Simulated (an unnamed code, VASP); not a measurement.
**Al12N11 in VASP and in the unnamed code**

```
CELL_PARAMETERS angstrom
0.00000 -5.74052 0.00000
4.97144 2.87026 0.00000
0.00000 0.00000 8.37377
ATOMIC_POSITIONS crystal
Al 0.31851 0.33333 0.37500
Al 0.33785 0.33333 0.87500
Al 0.68149 0.01483 0.37500
Al 0.66215 0.99548 0.87500
Al 0.00000 0.65184 0.37500
Al 0.00000 0.67119 0.87500
Al 0.66667 0.66667 0.13253
Al 0.66667 0.66667 0.61747
Al 0.00000 0.33333 0.11283
Al 0.00000 0.33333 0.63717
Al 0.33333 0.00000 0.13253
Al 0.33333 0.00000 0.61747
N 0.33007 0.33333 0.62526
N 0.66993 0.00326 0.12474
N 0.66993 0.00326 0.62526
N 0.00000 0.66340 0.12474
N 0.00000 0.66340 0.62526
N 0.66667 0.66667 0.37500
N 0.66667 0.66667 0.87500
N 0.33007 0.33333 0.12474
N 0.00000 0.33333 0.87500
N 0.33333 0.00000 0.37500
N 0.33333 0.00000 0.87500
```

Change from the starting cell: N vacancy after atom 20 has jumped, atoms relaxed.

Alike in both runs: functional PBE; k mesh 6 × 6 × 2; occupations gaussian, width 0.05 eV; no spin polarisation.

The unnamed code relaxed the structure, and its values are those at the end. VASP's run is a single point on that final structure, the one shown.

|  | VASP | unnamed code |
| --- | --- | --- |
| version | VASP 6.6.1 | unnamed code |
| potentials or method | VASP PAW PBE potentials, release 64 (Al, N) | scalar-relativistic, plane waves, PAW |
| plane-wave cutoff (eV) | 520 | 420 |
| valence electrons in the cell | 91 | 91 |

```tsv
	VASP	unnamed code	unnamed code less VASP
gap on the k mesh at the Fermi level (eV)	none	none	-
pressure (GPa)	-0.2	0.1	+0.26
rms of the force components (eV/Å)	0.005	0.002	-0.0030
```

A gap of «none» marks a metal or a gap that the smearing closes. The unnamed code's warnings: stress scf threshold loose.

The k mesh is coarse, so the values compare programs but aren't converged.

Run times:

- unnamed code: 18 s of wall time on 4 threads of an Intel Xeon Platinum 8375C (Ice Lake), started by `dft run input.yaml --threads 4 --pin off --max-ram 9216MiB --backend cpu --events-out ev --progress --plain --runs-dir out`.

Each time is that of a single run on a shared host, so it is rough. The unnamed code's time covers its whole relaxation, of 5 steps. The unnamed code was a development build. These times show the scale of the cost.
